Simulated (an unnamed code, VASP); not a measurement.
# LaTlO2: VASP beside the unnamed code

File INCAR:

```
SYSTEM = LaTlO2
ALGO = Normal
EDIFF = 1E-6
ENCUT = 520
GGA = PE
ISIF = 2
ISMEAR = 0
LASPH = .TRUE.
LCHARG = .FALSE.
LREAL = .FALSE.
LWAVE = .FALSE.
NBANDS = 46
NELM = 100
PREC = Accurate
SIGMA = 0.01
```

File KPOINTS:

```
k-points
0
G
  6 6 6
  0 0 0
```

POSCAR

```
LaTlO2
1.0
   -2.5914353893      2.5914353893      5.9498443502
    2.5914353893     -2.5914353893      5.9498443502
    2.5914353893      2.5914353893     -5.9498443502
Tl O La
2 4 2
Direct
    0.7500000000      0.2500000000      0.5000000000
    0.0000000000      0.0000000000      0.0000000000
    0.4520396072     -0.0479603928      0.5000000000
    0.7020396072      0.7020396072      0.0000000000
    0.0479603928      0.5479603928      0.5000000000
    0.2979603928      0.2979603928      0.0000000000
    0.2500000000      0.7500000000      0.5000000000
    0.5000000000      0.5000000000      0.0000000000
```

Input for the unnamed code:

```yaml
crystal:
  lattice:
    - [-2.5914353893, 2.5914353893, 5.9498443502]
    - [2.5914353893, -2.5914353893, 5.9498443502]
    - [2.5914353893, 2.5914353893, -5.9498443502]
  atoms:
    - { symbol: Tl, position: [0.75, 0.25, 0.5] }
    - { symbol: O, position: [0.4520396072, -0.0479603928, 0.5] }
    - { symbol: Tl, position: [0.0, 0.0, 0.0] }
    - { symbol: O, position: [0.7020396072, 0.7020396072, 0.0] }
    - { symbol: La, position: [0.25, 0.75, 0.5] }
    - { symbol: O, position: [0.0479603928, 0.5479603928, 0.5] }
    - { symbol: La, position: [0.5, 0.5, 0.0] }
    - { symbol: O, position: [0.2979603928, 0.2979603928, 0.0] }
kpoints:
  mp_grid: { grid: [6, 6, 6] }
hamiltonian:
  xc: pbe
scf:
  occupations: { method: fixed }
  n_extra_bands: 6
output:
  forces: true
  stress: true
  eigenvalues: true
```

Alike in both runs: task single point; functional PBE; k mesh 6 × 6 × 6; no spin polarisation.

|  | VASP | unnamed code |
| --- | --- | --- |
| version | VASP 6.6.1 | unnamed code |
| potentials or method | VASP PAW PBE potentials, release 64 (Tl_d, O, La) | plane waves, PAW |
| plane-wave cutoff (eV) | 520 | 420 |
| occupations | gaussian, width 0.01 eV | fixed |
| valence electrons in the cell | 72 | 72 |

VASP gave:

- gap on the k mesh at the Fermi level (eV): 1.10
- pressure (GPa): -2.6
- rms of the force components (eV/Å): 0.046

Question: Which values does the unnamed code return?

Answer: gap on the k mesh at the Fermi level (eV): 1.09; pressure (GPa): -2.4; rms of the force components (eV/Å): 0.044.

Neither program's run includes spin-orbit coupling.

Time and hardware:

|  | VASP | unnamed code |
| --- | --- | --- |
| wall time | not given | 6 s |
| run on | 1 core | 2 threads |
| processor | virtual AMD Turin | Arm Neoverse V2 |
| launch command | `mpirun -np 1 vasp_std > vasp.out` | `dft run input.yaml --threads 2 --pin off --max-ram 3686MiB --backend cpu --events-out ev --progress --plain --runs-dir out` |

Each time is that of a single run on a host shared with other jobs, which can slow it. A time includes anything else that the run computed. The unnamed code was a development build. These times show the scale of the cost.
